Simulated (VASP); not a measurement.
# ZrH3 (Im-3m) in VASP: further runs, part 2 of 2

VASP 6.6.1. The steps go on from the part before.

**4. Single point, PBE**

This run uses another cell than the first one, of 8.01 Å³/atom.

Contents of INCAR:

```
SYSTEM = ZrH3
PREC = Accurate
ENCUT = 500
EDIFF = 1E-6
ISMEAR = 0
SIGMA = 0.1
LREAL = .False.
LASPH = .True.
NELM = 120
ALGO = Normal
ISIF = 2
LWAVE = .False.
LCHARG = .False.
GGA = PE
NBANDS = 16
GGA_COMPAT = .False.
```

Contents of KPOINTS:

```
Automatic mesh
0
Gamma
  6 6 6
  0 0 0
```

Contents of POSCAR:

```
ZrH3
1.0
   -2.0008606719      2.0008606719      2.0008606719
    2.0008606719     -2.0008606719      2.0008606719
    2.0008606719      2.0008606719     -2.0008606719
Zr H
1 3
Direct
    0.0000000000      0.0000000000      0.0000000000
    0.0000000000      0.5000000000      0.5000000000
    0.5000000000      0.0000000000      0.5000000000
    0.5000000000      0.5000000000      0.0000000000
```

Potentials or basis: VASP PAW PBE potentials, release 64 (Zr_sv, H).

The run is started by

```
$ cat potpaw_PBE.64/Zr_sv/POTCAR potpaw_PBE.64/H/POTCAR > POTCAR
$ mpirun -np 1 vasp_std > vasp.out
```

OUTCAR:

```text
SYSTEM = ZrH3
   PREC = Accurate
   ENCUT = 500
   EDIFF = 1E-6
   ISMEAR = 0
   LREAL = .False.
   LASPH = .True.
   NELM = 120
   ISIF = 2
   GGA = PE

 ion  position               nearest neighbor table
   1  0.000  0.000  0.000-   2 2.00   3 2.00   4 2.00   2 2.00   3 2.00   4 2.00
   2  0.000  0.500  0.500-   1 2.00   1 2.00
   3  0.500  0.000  0.500-   1 2.00   1 2.00
   4  0.500  0.500  0.000-   1 2.00   1 2.00

  LATTYP: Found a body centered cubic cell.
 ALAT       =     4.0017213438

  Lattice vectors:

 A1 = (  -2.0008606719,   2.0008606719,   2.0008606719)
 A2 = (   2.0008606719,  -2.0008606719,   2.0008606719)
 A3 = (   2.0008606719,   2.0008606719,  -2.0008606719)

Analysis of symmetry for initial positions (statically):
=====================================================================
 Subroutine PRICEL returns:
 Original cell was already a primitive cell.

 Routine SETGRP: Setting up the symmetry group for a
 body centered cubic supercell.

 Subroutine GETGRP returns: Found 48 space group operations
 (whereof 48 operations were pure point group operations)
[... 161 lines left out ...]

 val. band max:        7.4460355901   @ k =   0.1667   0.1667   0.0000
 cond. band min:       7.6089549478   @ k =   0.1667   0.0000   0.0000
 fundamental gap:      0.1629193578
 Fermi energy:         7.5676401443

 k-point     1 :       0.0000    0.0000    0.0000
  band No.  band energies     occupation
      1     -42.0354      2.00000
      2     -19.8959      2.00000
      3     -19.8959      2.00000
      4     -19.8959      2.00000
      5      -2.5895      2.00000
      6       4.7668      2.00000
[... 281 lines left out ...]
      3     -20.1510      2.00000
      4     -20.1510      2.00000
      5       0.1470      2.00000
      6       0.1470      2.00000
[... 8 lines left out ...]
     15      16.5457      0.00000
     16      23.4846      0.00000

------------------------ aborting loop because EDIFF is reached ----------------------------------------

  FORCE on cell =-STRESS in cart. coord.  units (eV):
  Direction    XX          YY          ZZ          XY          YZ          ZX
  --------------------------------------------------------------------------------------
  -------------------------------------------------------------------------------------
  Total       -0.0266804     -0.0266804     -0.0266804      0.0000000      0.0000000     -0.0000000
  in kB       -1.3341147     -1.3341147     -1.3341147      0.0000000      0.0000000     -0.0000000
  external PRESSURE =      -1.3341147 kB  Pullay stress =       0.0000000 kB

 VOLUME and BASIS-vectors are now :
 -----------------------------------------------------------------------------
  energy-cutoff  :      500.00
  volume of cell :       32.04
      direct lattice vectors                 reciprocal lattice vectors
    -2.000860672  2.000860672  2.000860672     0.000000000  0.249892462  0.249892462
     2.000860672 -2.000860672  2.000860672     0.249892462  0.000000000  0.249892462
     2.000860672  2.000860672 -2.000860672     0.249892462  0.249892462  0.000000000

 POSITION                                       TOTAL-FORCE (eV/Angst)
 -----------------------------------------------------------------------------------
      0.00000      0.00000      0.00000        -0.000000      0.000000     -0.000000
      2.00086      0.00000      0.00000         0.000000     -0.000000     -0.000000
      0.00000      2.00086      0.00000        -0.000000      0.000000      0.000000
      0.00000      0.00000      2.00086         0.000000     -0.000000      0.000000
 -----------------------------------------------------------------------------------
    total drift:                                0.000000     -0.000000     -0.000000

  FREE ENERGIE OF THE ION-ELECTRON SYSTEM (eV)
  ---------------------------------------------------
  free  energy   TOTEN  =       -17.8390060913 eV

  energy  without entropy=      -17.8302655831  energy(sigma->0) =      -17.83463584
```

OSZICAR:

```text
N       E                     dE             d eps       ncg     rms          rms(c)
DAV:   1     0.791441987222E+02    0.79144E+02   -0.71229E+03   512   0.847E+02
DAV:   2    -0.166948061449E+02   -0.95839E+02   -0.91319E+02   656   0.239E+02
DAV:   3    -0.198411443940E+02   -0.31463E+01   -0.31044E+01   752   0.352E+01
DAV:   4    -0.198788179625E+02   -0.37674E-01   -0.37666E-01   664   0.340E+00
DAV:   5    -0.198791164549E+02   -0.29849E-03   -0.29849E-03   704   0.270E-01    0.151E+01
DAV:   6    -0.179956742788E+02    0.18834E+01   -0.16513E+00   576   0.104E+01    0.513E+00
DAV:   7    -0.178367858236E+02    0.15889E+00   -0.42862E-01   712   0.452E+00    0.106E+00
DAV:   8    -0.178408651900E+02   -0.40794E-02   -0.55399E-02   600   0.208E+00    0.801E-01
DAV:   9    -0.178391539206E+02    0.17113E-02   -0.48593E-03   712   0.620E-01    0.757E-02
DAV:  10    -0.178390080809E+02    0.14584E-03   -0.36559E-04   648   0.132E-01    0.334E-02
DAV:  11    -0.178390076650E+02    0.41595E-06   -0.17533E-05   680   0.322E-02    0.862E-03
DAV:  12    -0.178390059675E+02    0.16975E-05   -0.25867E-06   664   0.145E-02    0.472E-03
DAV:  13    -0.178390060913E+02   -0.12377E-06   -0.33368E-07   424   0.614E-03
   1 F= -.17839006E+02 E0= -.17834636E+02  d E =-.874051E-02
```

stdout:

```text
POSCAR found type information on POSCAR ZrH
 POSCAR found :  2 types and       4 ions
 scaLAPACK will be used
 LDA part: xc-table for (Slater+PW92), standard interpolation
 POSCAR, INCAR and KPOINTS ok, starting setup
 FFT: planning ... GRIDC
 FFT: planning ... GRID_SOFT
 FFT: planning ... GRID
 WAVECAR not read
 entering main loop
```

It took 9.4 s on 1 thread of Intel Xeon (Emerald Rapids), shared host; peak memory 0.15 GiB.

What came out:

* Free energy: -17.8390 eV
* Pressure: -0.1 GPa
* Band gap on the k mesh: zero (an odd number of electrons rules out a gap without spin polarisation)

Levels at points of the mesh, in eV from the Fermi level:
| k point | band 5 | band 6 | band 7 | band 8 | band 9 | band 10 |
| --- | --- | --- | --- | --- | --- | --- |
| (0.00, 0.00, 0.00) | -10.16 | -2.80 | -2.80 | 0.07 | 0.07 | 0.07 |
| (0.50, 0.00, 0.00) | -6.73 | -5.82 | -1.47 | -0.64 | 0.59 | 1.56 |
| (0.50, 0.50, 0.50) | -7.42 | -7.42 | 0.80 | 3.14 | 3.14 | 3.14 |

Caveat: the k points lie up to 0.37 Å⁻¹ apart, too coarse for converged energies and pressures of a metal; an odd number of electrons without spin polarisation forces a metal; a magnetic or distorted state may lie lower.

**5. The runs side by side**

| task | cell | k mesh | gap on the mesh (eV) | pressure (GPa) |
| --- | --- | --- | --- | --- |
| relaxation of cell and atoms | relaxed from a = 3.818 Å, angles 109.5°, 4 atoms | 6 × 6 × 6 | none | 0.3 |
| relaxation of cell and atoms | relaxed from a = 3.466 Å, angles 109.5°, 4 atoms | 16 × 16 × 16 | none | -0.2 |
| single point | a = 3.466 Å, angles 109.5°, 4 atoms | 6 × 6 × 6 | none | -0.1 |

Alike in all rows: level PBE; potentials or basis VASP PAW PBE potentials, release 64 (Zr_sv, H); no spin polarisation; cutoff (eV) 500; smearing gaussian 0.1 eV.

Caveats: some runs use coarse meshes; an odd number of electrons without spin polarisation forces a metal; a magnetic or distorted state may lie lower; the volume moved by over 15 % at a fixed basis, so the end points are rough (at least some runs); the relaxation stopped at its first step, so nothing moved (at least some runs).

Total energies depend on the potentials used, so only differences within one code and one set of settings carry meaning.

The gap in the log of VASP goes by the Fermi energy; the results here count the filled bands.